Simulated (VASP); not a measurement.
# ScAl3 (Pm-3m) in VASP: further runs

The runs below take ScAl3 through single point, with PBEsol.

Everything below comes from runs of VASP 6.6.1. Logs are shortened: lines on timing, memory, paths and dates and some standing lists are left out, and cuts for length are marked.

### Step 1. The cell of the first run

Symmetry: Pm-3m, No. 221, cubic system. Conventional cell: a = 4.316 Å, b = 4.316 Å, c = 4.316 Å, α = 90.00°, β = 90.00°, γ = 90.00°. Sc (site symmetry m-3m) has 12 Al at 3.05 Å within 4.0 Å. Al (site symmetry 4/mmm) has 4 Sc at 3.05 Å and 8 Al at 3.05 Å within 4.0 Å.

### Step 2. Single point, PBEsol (equal strain along all axes, cell held: +6.0 %)

Input file INCAR:

```
  PREC = Accurate
  ENCUT = 520
  EDIFF = 1E-6
  ISMEAR = 0
  SIGMA = 0.1
  LREAL = False
  LASPH = True
  NELM = 100
  ALGO = Fast
  ISIF = 2
  LWAVE = False
  LCHARG = False
  GGA = PS
  NBANDS = 18
```

Input file KPOINTS:

```
regular mesh
0
Gamma
  14 14 14
```

Input file POSCAR:

```
ScAl3
1.0
    4.3155765322      0.0000000000      0.0000000000
    0.0000000000      4.3155765322      0.0000000000
    0.0000000000      0.0000000000      4.3155765322
Sc Al
1 3
Direct
    0.0000000000      0.0000000000      0.0000000000
    0.5000000000      0.0000000000      0.5000000000
    0.0000000000      0.5000000000      0.5000000000
    0.5000000000      0.5000000000      0.0000000000
```

Potentials or basis: VASP PAW PBE potentials, release 64 (Sc_sv, Al).

Started as:

```bash
$ cat potpaw_PBE.64/Sc_sv/POTCAR potpaw_PBE.64/Al/POTCAR > POTCAR
$ mpirun -np 1 vasp_std > vasp.out
```

OUTCAR:

```text
PREC = Accurate
   ENCUT = 520
   EDIFF = 1E-6
   ISMEAR = 0
   LREAL = False
   LASPH = True
   NELM = 100
   ISIF = 2
   GGA = PS

 ion  position               nearest neighbor table
   1  0.000  0.000  0.000-   2 3.05   3 3.05   4 3.05   2 3.05   3 3.05   3 3.05   4 3.05   3 3.05
                             2 3.05   4 3.05   2 3.05   4 3.05
   2  0.500  0.000  0.500-   1 3.05   3 3.05   4 3.05   1 3.05   4 3.05   3 3.05   4 3.05   4 3.05
                             1 3.05   3 3.05   1 3.05   3 3.05
   3  0.000  0.500  0.500-   1 3.05   2 3.05   4 3.05   1 3.05   4 3.05   1 3.05   2 3.05   1 3.05
                             2 3.05   4 3.05   4 3.05   2 3.05
   4  0.500  0.500  0.000-   1 3.05   2 3.05   3 3.05   2 3.05   3 3.05   1 3.05   2 3.05   2 3.05
                             1 3.05   3 3.05   3 3.05   1 3.05

  LATTYP: Found a simple cubic cell.
 ALAT       =     4.3155765322

  Lattice vectors:

 A1 = (   4.3155765322,   0.0000000000,   0.0000000000)
 A2 = (   0.0000000000,   4.3155765322,   0.0000000000)
 A3 = (   0.0000000000,   0.0000000000,   4.3155765322)

Analysis of symmetry for initial positions (statically):
=====================================================================
 Subroutine PRICEL returns:
 Original cell was already a primitive cell.

 Routine SETGRP: Setting up the symmetry group for a
 simple cubic supercell.

 Subroutine GETGRP returns: Found 48 space group operations
 (whereof 48 operations were pure point group operations)
 out of a pool of 48 trial point group operations.

The static configuration has the point symmetry O_h .

Analysis of symmetry for dynamics (positions and initial velocities):
=====================================================================
 Subroutine PRICEL returns:
 Original cell was already a primitive cell.

 Routine SETGRP: Setting up the symmetry group for a
 simple cubic supercell.

 Subroutine GETGRP returns: Found 48 space group operations
 (whereof 48 operations were pure point group operations)
 out of a pool of 48 trial point group operations.

The dynamic configuration has the point symmetry O_h .

 Subroutine INISYM returns: Found 48 space group operations
 (whereof 48 operations are pure point group operations),
 and found     1 'primitive' translations

----------------------------------------------------------------------------------------

                                     Primitive cell

  volume of cell :      80.3742

  direct lattice vectors                    reciprocal lattice vectors
     4.315576532  0.000000000  0.000000000     0.231718750  0.000000000  0.000000000
     0.000000000  4.315576532  0.000000000     0.000000000  0.231718750  0.000000000
     0.000000000  0.000000000  4.315576532     0.000000000  0.000000000  0.231718750

  length of vectors
     4.315576532  4.315576532  4.315576532     0.231718750  0.231718750  0.231718750

  position of ions in fractional coordinates (direct lattice)
     0.000000000  0.000000000  0.000000000
     0.500000000  0.000000000  0.500000000
     0.000000000  0.500000000  0.500000000
     0.500000000  0.500000000  0.000000000

  ion indices of the primitive-cell ions
   primitive index   ion index
                 1           1
                 2           2
                 3           3
                 4           4

----------------------------------------------------------------------------------------

 KPOINTS: regular mesh

Automatic generation of k-mesh.
 Grid dimensions read from file:
 generate k-points for:   14   14   14

 Generating k-lattice:

  Cartesian coordinates                     Fractional coordinates (reciprocal lattice)
     0.016551339  0.000000000  0.000000000     0.071428571  0.000000000  0.000000000
     0.000000000  0.016551339  0.000000000     0.000000000  0.071428571  0.000000000
     0.000000000  0.000000000  0.016551339     0.000000000  0.000000000  0.071428571

  Length of vectors
     0.016551339  0.016551339  0.016551339

  Shift w.r.t. Gamma in fractional coordinates (k-lattice)
     0.000000000  0.000000000  0.000000000

 Subroutine IBZKPT returns following result:
 ===========================================

 Found    120 irreducible k-points:

 Following reciprocal coordinates:
            Coordinates               Weight
  0.000000  0.000000  0.000000      1.000000
  0.071429  0.000000  0.000000      6.000000
  0.142857  0.000000  0.000000      6.000000
  0.214286  0.000000  0.000000      6.000000
  0.285714  0.000000  0.000000      6.000000
  0.357143  0.000000  0.000000      6.000000
[... 16 lines left out ...]
  0.285714  0.214286  0.000000     24.000000
  0.357143  0.214286  0.000000     24.000000
 [... further k-points ...]
   k-points           NKPTS =    120   k-points in BZ     NKDIM =    120   number of bands    NBANDS=     18
   number of dos      NEDOS =    301   number of ions     NIONS =      4
   total plane-waves  NPLWV =  32768
   dimension x,y,z NGX =    32 NGY =   32 NGZ =   32
   dimension x,y,z NGXF=    64 NGYF=   64 NGZF=   64
   ions per type =               1   3
   NGX,Y,Z   is equivalent  to a cutoff of  12.33, 12.33, 12.33 a.u.
   NGXF,Y,Z  is equivalent  to a cutoff of  24.65, 24.65, 24.65 a.u.
 SYSTEM =  unknown system
   PREC   = accura    normal or accurate (medium, high low for compatibility)
   ISTART =      0    job   : 0-new  1-cont  2-samecut
   ICHARG =      2    charge: 1-file 2-atom 10-const
   ISPIN  =      1    spin polarized calculation?
   LNONCOLLINEAR =      F non collinear calculations
   LSORBIT =      F    spin-orbit coupling
   LASPH  =      T    aspherical Exc in radial PAW
   ENCUT  =  520.0 eV  38.22 Ry    6.18 a.u.   8.02  8.02  8.02*2*pi/ulx,y,z
   NELM   =    100;   NELMIN=  2; NELMDL= -5     # of ELM steps
   EDIFF  = 0.1E-05   stopping-criterion for ELM
   LREAL  =      F    real-space projection
   EDIFFG = 0.1E-04   stopping-criterion for IOM
   NSW    =      0    number of steps for IOM
   IBRION =     -1    ionic relax: 0-MD 1-quasi-New 2-CG
   NFREE  =      0    steps in history (QN), initial steepest desc. (CG)
   ISIF   =      2    stress and relaxation
   ISYM   =      2    0-nonsym 1-usesym 2-fastsym
   POTIM  = 0.5000    time-step for ionic-motion
   TEBEG  =    0.0;   TEEND  =   0.0 temperature during run
   PSTRESS=    0.0 pullay stress
   NELECT =      20.0000    total number of electrons
   NUPDOWN=      -1.0000    fix difference up-down
   EMIN   =  10.00;   EMAX   =-10.00  energy-range for DOS
   EFERMI =   0.00;   METHOD = LEGACY
   ISMEAR =     0;   SIGMA  =   0.10  broadening in eV -4-tet -1-fermi 0-gaus
   EFERMI_NEDOS =   21; number of points for ismear=-14 and -15
   IALGO  =     68    algorithm
   IMIX   =      4    mixing-type and parameters
     AMIX     =   0.40;   BMIX     =  1.00
     AMIX_MAG =   1.60;   BMIX_MAG =  1.00
  volume/ion in A,a.u.               =      20.09       135.60
  Fermi-wavevector in a.u.,A,eV,Ry     =   1.029705  1.945860 14.426144  1.060292
  Thomas-Fermi vector in A             =   2.163766
   LORBIT       =      0    0 simple, 1 ext, 2 COOP (PROOUT), +10 PAW based schemes
   GGA     = PS    functional components
   LHFCALC =     F    Hartree Fock is set to
   AEXX    =    0.0000 exact exchange contribution
   IVDW    =     0    specifies the selected vdW correction
   LEPSILON=     F    determine dielectric tensor
   LRPA    =     F    only Hartree local field effects (RPA)
 non-spin polarized calculation
 RMM-DIIS sequential band-by-band and
 Gauss-broadening in eV      SIGMA  =   0.10
  energy-cutoff  :      520.00
  volume of cell :       80.37
 maximum number of plane-waves:      2216
   NGX = 17   NGY = 17   NGZ = 17

 number of electron      20.0000001 magnetization

 Free energy of the ion-electron system (eV)
  ---------------------------------------------------
  ext. energy  EPLUGINS =         0.00000000
  ---------------------------------------------------
  free energy    TOTEN  =       -20.25836020 eV

  energy without entropy =      -20.25126992  energy(sigma->0) =      -20.25481506

 E-fermi :   5.8067     XC(G=0):  -9.8803

 val. band max:        5.7677722799   @ k =   0.2857   0.0000   0.0000
 cond. band min:       5.8102452115   @ k =   0.2143   0.2143   0.0000
 fundamental gap:      0.0424729316
 Fermi energy:         5.8066760839

 k-point     1 :       0.0000    0.0000    0.0000
  band No.  band energies     occupation
      1     -43.4943      2.00000
      2     -22.2365      2.00000
      3     -22.2365      2.00000
      4     -22.2365      2.00000
      5      -3.3649      2.00000
      6       3.3413      2.00000
[... 10 lines left out ...]
     17      10.4114      0.00000
     18      10.4114      0.00000

 k-point     2 :       0.0714    0.0000    0.0000
  band No.  band energies     occupation
      1     -43.4943      2.00000
      2     -22.2373      2.00000
      3     -22.2365      2.00000
      4     -22.2365      2.00000
      5      -3.3234      2.00000
      6       2.9045      2.00000
[... 10 lines left out ...]
     17      10.4421      0.00000
     18      10.4425      0.00000

 k-point     3 :       0.1429    0.0000    0.0000
  band No.  band energies     occupation
      1     -43.4943      2.00000
      2     -22.2394      2.00000
      3     -22.2363      2.00000
      4     -22.2363      2.00000
      5      -3.1995      2.00000
      6       2.1741      2.00000
[... 10 lines left out ...]
     17      10.4509      0.00000
     18      10.4597      0.00000

 k-point     4 :       0.2143    0.0000    0.0000
  band No.  band energies     occupation
      1     -43.4942      2.00000
      2     -22.2424      2.00000
      3     -22.2361      2.00000
      4     -22.2361      2.00000
      5      -2.9948      2.00000
      6       1.4097      2.00000
[... 375 lines left out ...]
      4     -22.2357      2.00000
      5      -2.6328      2.00000
      6       1.5518      2.00000
[... 10 lines left out ...]
     17       9.9492      0.00000
     18      10.4245      0.00000

 k-point    23 :       0.2857    0.2143    0.0000
  band No.  band energies     occupation
      1     -43.4939      2.00000
      2     -22.2451      2.00000
      3     -22.2415      2.00000
      4     -22.2354      2.00000
      5      -2.3575      2.00000
      6       0.9684      2.00000
[... 10 lines left out ...]
     17       9.5144      0.00000
     18      10.7310      0.00000

 k-point    24 :       0.3571    0.2143    0.0000
  band No.  band energies     occupation
      1     -43.4938      2.00000
      2     -22.2480      2.00000
      3     -22.2412      2.00000
      4     -22.2352      2.00000
      5      -2.0157      2.00000
      6       0.3045      2.00000
[... 10 lines left out ...]
     17       9.8282      0.00000
     18      10.5205      0.00000

 [... further k-points ...]
[... 5 lines left out ...]
  --------------------------------------------------------------------------------------
  -------------------------------------------------------------------------------------
  Total       -5.5669586     -5.5669586     -5.5669586      0.0000000      0.0000000      0.0000000
  in kB     -110.9716659   -110.9716659   -110.9716659      0.0000000      0.0000000      0.0000000
  external PRESSURE =    -110.9716659 kB  Pullay stress =       0.0000000 kB

 VOLUME and BASIS-vectors are now :
 -----------------------------------------------------------------------------
  energy-cutoff  :      520.00
  volume of cell :       80.37
      direct lattice vectors                 reciprocal lattice vectors
     4.315576532  0.000000000  0.000000000     0.231718750  0.000000000  0.000000000
     0.000000000  4.315576532  0.000000000     0.000000000  0.231718750  0.000000000
     0.000000000  0.000000000  4.315576532     0.000000000  0.000000000  0.231718750

 POSITION                                       TOTAL-FORCE (eV/Angst)
 -----------------------------------------------------------------------------------
      0.00000      0.00000      0.00000         0.000000      0.000000      0.000000
      2.15779      0.00000      2.15779         0.000000      0.000000      0.000000
      0.00000      2.15779      2.15779         0.000000      0.000000      0.000000
      2.15779      2.15779      0.00000         0.000000      0.000000      0.000000
 -----------------------------------------------------------------------------------
    total drift:                               -0.000000      0.000000      0.000000

  FREE ENERGIE OF THE ION-ELECTRON SYSTEM (eV)
  ---------------------------------------------------
  free  energy   TOTEN  =       -20.2583601960 eV

  energy  without entropy=      -20.2512699185  energy(sigma->0) =      -20.25481506
```

Run time: 55 s. Hardware: 1 thread of Intel Xeon 6975P-C (Granite Rapids), shared host; peak memory 0.29 GiB.

What came out:

| Item | Value |
| --- | --- |
| Free energy | -20.2584 eV |
| Pressure | -11.1 GPa |
| Band gap on the k mesh | zero (bands 10 and 11 overlap by 3.17 eV) |

Caveat: the cell differs from its parent crystal (equal strain along all axes, cell held: +6.0 %); the cell stands under tension; the PAW data sets were made with another functional, which shifts forces and pressure a little.

[end of part 1 of 2]

The gap in the log of VASP goes by the Fermi energy; the results here count the filled bands.